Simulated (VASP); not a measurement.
Al3FeCo2: single point with PBE

Crystal: Al3FeCo2.

```
Al Fe Co
1.0
     3.99830    0.00000    0.00000
    -1.99915    3.46263    0.00000
     0.00000    0.00000    4.89403
Al Fe Co
3 1 2
Cartesian
  0.0000 0.0000 0.0000
  1.9992 1.1542 1.6364
  0.0000 2.3084 3.2577
  0.0000 0.0000 2.4470
  0.0000 2.3084 0.8096
  1.9992 1.1542 4.0844
```

```json
{
  "Program": "VASP 6.6.1",
  "Task": "single point",
  "Functional": "PBE",
  "Potentials or basis": "VASP PAW PBE potentials, release 64 (Al, Fe, Co)",
  "Cutoff": "520 eV",
  "k mesh": "12 × 12 × 8",
  "Occupations": "gaussian, width 0.1 eV",
  "Spin": "no spin polarisation",
  "Dipole correction": "no",
  "Further INCAR settings": "ALGO = Fast; EDIFF = 1e-06; NBANDS = 26"
}
```

The pressure is 5.8 GPa. The largest force is 0.011 eV/Å and the band gap on the k mesh is zero (an odd number of electrons rules out a gap without spin polarisation).

Forces in eV/Å, atoms in the order of the input:
```
Al   0.000  0.000  0.000
Al   0.000  0.000 -0.003
Al   0.000  0.000  0.003
Fe   0.000  0.000  0.000
Co   0.000  0.000 -0.011
Co   0.000  0.000  0.011
```

Levels at points of the mesh, in eV from the Fermi level:
```csv
k point,band 14,band 15,band 16,band 17,band 18,band 19,band 20,band 21,band 22,band 23
"(0.00, 0.00, 0.00)",-0.57,-0.57,-0.22,-0.22,-0.17,3.21,3.21,3.45,3.45,5.30
"(0.50, 0.00, 0.00)",-1.16,-0.90,-0.84,-0.66,-0.50,0.43,1.58,1.97,3.21,4.27
"(0.00, 0.00, 0.50)",-0.59,-0.59,0.45,0.45,2.89,2.89,2.90,4.21,4.21,4.41
"(0.50, 0.00, 0.50)",-1.09,-0.99,-0.68,-0.53,-0.12,0.87,1.70,2.05,3.75,4.20
```

Wall time 6.8 min on 1 thread of Intel Xeon 8259CL (shared host), peak memory 0.35 GiB.

Caveat: the cell stands under pressure; the run has no spin polarisation. Spin polarisation is off, so any magnetic state and its effect on volume and gap are missing.
